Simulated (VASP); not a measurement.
# ZnO in VASP: notebook, part 2 of 2

VASP 6.6.1. The steps go on from the part before.

### 4 Single point, PBE+D3(BJ)

File INCAR:

```
SYSTEM = ZnO
PREC = Accurate ; ENCUT = 520
EDIFF = 1E-6 ; ISMEAR = 0
SIGMA = 0.05 ; LREAL = .FALSE.
LASPH = .TRUE. ; NELM = 120
ALGO = Normal ; ISIF = 2
LWAVE = .FALSE. ; LCHARG = .FALSE.
LDIPOL = .TRUE. ; IDIPOL = 3
DIPOL = 0.5 0.5 0.391 ; GGA = PE
IVDW = 12 ; NBANDS = 26
GGA_COMPAT = .FALSE. ; NELMDL = -8
```

File KPOINTS:

```
regular mesh
0
G
  9 9 1
  0 0 0
```

File POSCAR:

```
ZnO
1.0
    3.2718507611      0.0000000000      0.0000000000
   -1.6359253806      2.8335058765      0.0000000000
    0.0000000000      0.0000000000     17.5000000000
Zn O
2 2
Direct
    0.3333333333      0.6666666667      0.2571428571
    0.3333333333      0.6666666667      0.5257142857
    0.6666666667      0.3333333333      0.2571428571
    0.6666666667      0.3333333333      0.5257142857
```

Potentials or basis: VASP PAW PBE potentials, release 64 (Zn, O).

Run with:

```sh
$ cat potpaw_PBE.64/Zn/POTCAR potpaw_PBE.64/O/POTCAR > POTCAR
$ mpirun -np 1 vasp_std > vasp.out
```

OUTCAR:

```text
SYSTEM = ZnO
   PREC = Accurate
   ENCUT = 520
   EDIFF = 1E-6
   ISMEAR = 0
   LREAL = .FALSE.
   LASPH = .TRUE.
   NELM = 120
   ISIF = 2
   GGA = PE
   IVDW = 12
   NELMDL = -8
 IVDW          = 12

 ion  position               nearest neighbor table
   1  0.333  0.667  0.257-   3 1.89   3 1.89   3 1.89
   2  0.333  0.667  0.526-   4 1.89   4 1.89   4 1.89
   3  0.667  0.333  0.257-   1 1.89   1 1.89   1 1.89
   4  0.667  0.333  0.526-   2 1.89   2 1.89   2 1.89

  LATTYP: Found a hexagonal cell.
 ALAT       =     3.2718507611
 C/A-ratio  =     5.3486547150

  Lattice vectors:

 A1 = (   3.2718507611,   0.0000000000,   0.0000000000)
 A2 = (  -1.6359253806,   2.8335058765,   0.0000000000)
 A3 = (   0.0000000000,   0.0000000000,  17.5000000000)

Analysis of symmetry for initial positions (statically):
=====================================================================
 Subroutine PRICEL returns:
 Original cell was already a primitive cell.

 Routine SETGRP: Setting up the symmetry group for a
 hexagonal supercell.

 Subroutine GETGRP returns: Found 12 space group operations
 (whereof  6 operations were pure point group operations)
 out of a pool of 24 trial point group operations.

The static configuration has the point symmetry C_3v.
 The point group associated with its full space group is D_3h.

Analysis of symmetry for dynamics (positions and initial velocities):
=====================================================================
 Subroutine PRICEL returns:
 Original cell was already a primitive cell.

 Routine SETGRP: Setting up the symmetry group for a
 hexagonal supercell.

 Subroutine GETGRP returns: Found 12 space group operations
 (whereof  6 operations were pure point group operations)
 out of a pool of 24 trial point group operations.

The dynamic configuration has the point symmetry C_3v.
 The point group associated with its full space group is D_3h.

 Subroutine INISYM returns: Found 12 space group operations
 (whereof  6 operations are pure point group operations),
 and found     1 'primitive' translations

----------------------------------------------------------------------------------------

                                     Primitive cell

  volume of cell :     162.2391

  direct lattice vectors                    reciprocal lattice vectors
     3.271850761  0.000000000  0.000000000     0.305637412  0.176459842  0.000000000
    -1.635925381  2.833505876  0.000000000     0.000000000  0.352919685  0.000000000
     0.000000000  0.000000000 17.500000000     0.000000000  0.000000000  0.057142857

  length of vectors
     3.271850761  3.271850761 17.500000000     0.352919685  0.352919685  0.057142857

  position of ions in fractional coordinates (direct lattice)
     0.333333333  0.666666667  0.257142857
     0.333333333  0.666666667  0.525714286
     0.666666667  0.333333333  0.257142857
     0.666666667  0.333333333  0.525714286

  ion indices of the primitive-cell ions
   primitive index   ion index
                 1           1
                 2           2
                 3           3
                 4           4

----------------------------------------------------------------------------------------

 KPOINTS: regular mesh

Automatic generation of k-mesh.
[... 32 lines left out ...]
  0.222222  0.222222  0.000000      6.000000
  0.333333  0.222222  0.000000     12.000000
  0.333333  0.333333  0.000000      2.000000
   k-points           NKPTS =     12   k-points in BZ     NKDIM =     12   number of bands    NBANDS=     26
   number of dos      NEDOS =    301   number of ions     NIONS =      4
   total plane-waves  NPLWV =  80640
   dimension x,y,z NGX =    24 NGY =   24 NGZ =  140
   dimension x,y,z NGXF=    48 NGYF=   48 NGZF=  280
   ions per type =               2   2
   NGX,Y,Z   is equivalent  to a cutoff of  12.19, 12.19, 13.30 a.u.
   NGXF,Y,Z  is equivalent  to a cutoff of  24.39, 24.39, 26.60 a.u.
 SYSTEM =  ZnO
   PREC   = accura    normal or accurate (medium, high low for compatibility)
   ISTART =      0    job   : 0-new  1-cont  2-samecut
   ICHARG =      2    charge: 1-file 2-atom 10-const
   ISPIN  =      1    spin polarized calculation?
   LNONCOLLINEAR =      F non collinear calculations
   LSORBIT =      F    spin-orbit coupling
   LASPH  =      T    aspherical Exc in radial PAW
   ENCUT  =  520.0 eV  38.22 Ry    6.18 a.u.   6.08  6.08 32.54*2*pi/ulx,y,z
   NELM   =    120;   NELMIN=  2; NELMDL= -8     # of ELM steps
   EDIFF  = 0.1E-05   stopping-criterion for ELM
   LREAL  =      F    real-space projection
   EDIFFG = 0.1E-04   stopping-criterion for IOM
   NSW    =      0    number of steps for IOM
   IBRION =     -1    ionic relax: 0-MD 1-quasi-New 2-CG
   NFREE  =      0    steps in history (QN), initial steepest desc. (CG)
   ISIF   =      2    stress and relaxation
   ISYM   =      2    0-nonsym 1-usesym 2-fastsym
   POTIM  = 0.5000    time-step for ionic-motion
   TEBEG  =    0.0;   TEEND  =   0.0 temperature during run
   PSTRESS=    0.0 pullay stress
   NELECT =      36.0000    total number of electrons
   NUPDOWN=      -1.0000    fix difference up-down
   EMIN   =  10.00;   EMAX   =-10.00  energy-range for DOS
   EFERMI =   0.00;   METHOD = LEGACY
   ISMEAR =     0;   SIGMA  =   0.05  broadening in eV -4-tet -1-fermi 0-gaus
   EFERMI_NEDOS =   21; number of points for ismear=-14 and -15
   IALGO  =     38    algorithm
   IMIX   =      4    mixing-type and parameters
     AMIX     =   0.40;   BMIX     =  1.00
     AMIX_MAG =   1.60;   BMIX_MAG =  1.00
  volume/ion in A,a.u.               =      40.56       273.71
  Fermi-wavevector in a.u.,A,eV,Ry     =   0.991114  1.872935 13.365108  0.982308
  Thomas-Fermi vector in A             =   2.122833
   LORBIT       =      0    0 simple, 1 ext, 2 COOP (PROOUT), +10 PAW based schemes
   GGA     = PE    functional components
   LHFCALC =     F    Hartree Fock is set to
   AEXX    =    0.0000 exact exchange contribution
   IVDW    =    12    specifies the selected vdW correction
   LEPSILON=     F    determine dielectric tensor
   LRPA    =     F    only Hartree local field effects (RPA)
 non-spin polarized calculation
 Gauss-broadening in eV      SIGMA  =   0.05
  energy-cutoff  :      520.00
  volume of cell :      162.24
 maximum number of plane-waves:      4400
   NGX = 13   NGY = 13   NGZ = 65

 dipolmoment           0.000000      0.000000      0.000073 electrons x Angstroem

 number of electron      36.0000051 magnetization

 dipolmoment           0.000000      0.000000     -0.000002 electrons x Angstroem

 Free energy of the ion-electron system (eV)
  ---------------------------------------------------
  ext. energy  EPLUGINS =         0.00000000
  ---------------------------------------------------
  free energy    TOTEN  =       -16.95841598 eV

  energy without entropy =      -16.95841598  energy(sigma->0) =      -16.95841598

 E-fermi :  -3.0601     XC(G=0):  -4.2706

 val. band max:       -3.3182158339   @ k =   0.0000   0.0000   0.0000
 cond. band min:      -1.9020430411   @ k =   0.0000   0.0000   0.0000
 fundamental gap:      1.4161727927
 Fermi energy:        -3.0601278197

 k-point     1 :       0.0000    0.0000    0.0000
  band No.  band energies     occupation
      1     -20.8561      2.00000
      2     -20.8528      2.00000
      3      -9.4941      2.00000
      4      -9.4941      2.00000
      5      -9.4937      2.00000
      6      -9.4937      2.00000
[... 337 lines left out ...]
     25       6.0734      0.00000
     26       6.2930      0.00000

------------------------ aborting loop because EDIFF is reached ----------------------------------------

 vacuum level on the upper side and lower side of the slab       (xc-potential included)        -0.099        -0.097

 Edisp (eV)   -0.38701

 E8    (eV) :    -0.1488

  FORCE on cell =-STRESS in cart. coord.  units (eV):
  Direction    XX          YY          ZZ          XY          YZ          ZX
  --------------------------------------------------------------------------------------
  -------------------------------------------------------------------------------------
  Total       0.39572     0.39572    -0.26059    -0.00000     0.00000     0.00000
  in kB       3.90793     3.90793    -2.57347    -0.00000     0.00000     0.00000
  external pressure =        1.75 kB  Pullay stress =        0.00 kB

 VOLUME and BASIS-vectors are now :
 -----------------------------------------------------------------------------
  energy-cutoff  :      520.00
  volume of cell :      162.24
      direct lattice vectors                 reciprocal lattice vectors
     3.271850761  0.000000000  0.000000000     0.305637412  0.176459842  0.000000000
    -1.635925381  2.833505876  0.000000000     0.000000000  0.352919685  0.000000000
     0.000000000  0.000000000 17.500000000     0.000000000  0.000000000  0.057142857

 POSITION                                       TOTAL-FORCE (eV/Angst)
 -----------------------------------------------------------------------------------
     -0.00000      1.88900      4.50000         0.000000     -0.000000      0.041911
     -0.00000      1.88900      9.20000         0.000000     -0.000000     -0.041911
      1.63593      0.94450      4.50000        -0.000000      0.000000      0.004236
      1.63593      0.94450      9.20000        -0.000000      0.000000     -0.004236
 -----------------------------------------------------------------------------------
    total drift:                                0.000010     -0.000005     -0.000032

  FREE ENERGIE OF THE ION-ELECTRON SYSTEM (eV)
  ---------------------------------------------------
  free  energy   TOTEN  =       -17.3454289315 eV

  energy  without entropy=      -17.3454289315  energy(sigma->0) =      -17.34542893

 vacuum level on the upper side and lower side of the slab         1.818         1.834
```

OSZICAR:

```text
N       E                     dE             d eps       ncg     rms          rms(c)
DAV:   1     0.283260679379E+03    0.28326E+03   -0.16485E+04   624   0.133E+03
DAV:   2     0.231667544534E+02   -0.26009E+03   -0.24539E+03   726   0.319E+02
DAV:   3    -0.200295204214E+02   -0.43196E+02   -0.42784E+02   718   0.134E+02
[... 16 lines left out ...]
DAV:  20    -0.169583376029E+02   -0.13500E-03   -0.23043E-05   658   0.357E-02    0.602E-03
DAV:  21    -0.169584020055E+02   -0.64403E-04   -0.47839E-06   534   0.160E-02    0.245E-03
DAV:  22    -0.169584137155E+02   -0.11710E-04   -0.12143E-06   516   0.883E-03    0.402E-04
DAV:  23    -0.169584157186E+02   -0.20031E-05   -0.18131E-07   494   0.489E-03    0.549E-04
DAV:  24    -0.169584159775E+02   -0.25891E-06   -0.93758E-08   492   0.545E-03
   1 F= -.17345429E+02 E0= -.17345429E+02  d E =-.328008E-14
```

It took 72 s on 1 thread of Intel Xeon Platinum 8259CL at 2.50GHz (Skylake/Cascade Lake), shared host; peak memory 0.29 GiB.

What came out:

| Item | Value |
| --- | --- |
| Free energy | -17.3454 eV |
| Largest force | 0.042 eV/Å |
| Band gap on the k mesh | 1.42 eV, direct |
| Dispersion energy per atom | -0.097 eV |

Forces on the atoms (eV/Å):
```
Zn   0.000  0.000  0.042
Zn   0.000  0.000 -0.042
O    0.000  0.000  0.004
O    0.000  0.000 -0.004
```

### 5 Single point, PBE+D3(BJ)

File INCAR:

```
SYSTEM = ZnO
ALGO = Normal
DIPOL = 0.5 0.5 0.365
EDIFF = 1E-6
ENCUT = 520
GGA = PE
GGA_COMPAT = .False.
IDIPOL = 3
ISIF = 2
ISMEAR = 0
IVDW = 12
LASPH = .True.
LCHARG = .False.
LDIPOL = .True.
LREAL = .False.
LWAVE = .False.
NBANDS = 26
NELM = 120
NELMDL = -8
PREC = Accurate
SIGMA = 0.05
```

File KPOINTS:

```
k-points
0
Gamma
  9 9 1
  0 0 0
```

File POSCAR:

```
ZnO
1.0
    3.2718507611      0.0000000000      0.0000000000
   -1.6359253806      2.8335058765      0.0000000000
    0.0000000000      0.0000000000     17.5000000000
Zn O
2 2
Direct
    0.3333333333      0.6666666667      0.2571428571
    0.3333333333      0.6666666667      0.4725714286
    0.6666666667      0.3333333333      0.2571428571
    0.6666666667      0.3333333333      0.4725714286
```

Run with:

```sh
$ cat potpaw_PBE.64/Zn/POTCAR potpaw_PBE.64/O/POTCAR > POTCAR
$ mpirun -np 1 vasp_std > vasp.out
```

It took 72 s on 1 thread of Intel Xeon Platinum 8259CL at 2.50GHz (Skylake/Cascade Lake), shared host; peak memory 0.28 GiB.

The run converged. Its results:

```yaml
Free_energy: -17.3921 eV
Largest_force: 0.069 eV/Å
Band_gap_on_the_k_mesh: 1.26 eV, direct
Dispersion_energy_per_atom: -0.112 eV
```

Forces on the atoms (eV/Å):
```
Zn   0.000  0.000  0.069
Zn   0.000  0.000 -0.069
O    0.000  0.000 -0.031
O    0.000  0.000  0.031
```

Levels at points of the mesh, in eV from the valence-band top:
| k point | band 15 | band 16 | band 17 | band 18 | band 19 | band 20 | band 21 | band 22 |
| --- | --- | --- | --- | --- | --- | --- | --- | --- |
| (0.00, 0.00, 0.00) | -0.01 | -0.01 | 0.00 | 0.00 | 1.26 | 2.26 | 4.50 | 5.19 |
